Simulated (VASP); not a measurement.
A run of VASP 6.6.1:

File INCAR:

```
ALGO = Normal
EDIFF = 1E-6
ENCUT = 750
GGA = PE
GGA_COMPAT = False
ISIF = 2
ISMEAR = -1
LASPH = True
LCHARG = False
LREAL = False
LWAVE = False
NBANDS = 20
NELM = 120
PREC = Accurate
SIGMA = 0.1
```

Contents of KPOINTS:

```
k-points
0
Gamma
  10 10 5
```

The input POSCAR:

```
LiBeS
1.0
    4.0107547930      0.0000000000      0.0000000000
   -2.0053773965      3.4734155391      0.0000000000
    0.0000000000      0.0000000000      5.3620911308
Be Li S
2 2 2
Direct
    0.3333333333      0.6666666667     -0.0265736014
    0.6666666667      0.3333333333      0.4734263986
    0.0000000000      0.0000000000      0.1975826586
    0.0000000000      0.0000000000      0.6975826586
    0.3333333333      0.6666666667      0.3789909428
    0.6666666667      0.3333333333      0.8789909428
```

Potentials or basis: VASP PAW PBE potentials, release 64 (Be, Li_sv, S).

Launch:

```sh
$ cat potpaw_PBE.64/Be/POTCAR potpaw_PBE.64/Li_sv/POTCAR potpaw_PBE.64/S/POTCAR > POTCAR
$ mpirun -np 1 vasp_std > vasp.out
```

Hardware: 1 thread of Intel(R) Xeon(R) Processor (Emerald Rapids) (shared host).

Estimate the wall time of this run.

Run time: 120 s on 1 thread of Intel(R) Xeon(R) Processor (Emerald Rapids), on a shared host, peak memory 0.28 GiB. Counts: scf iterations 13, k points 42.
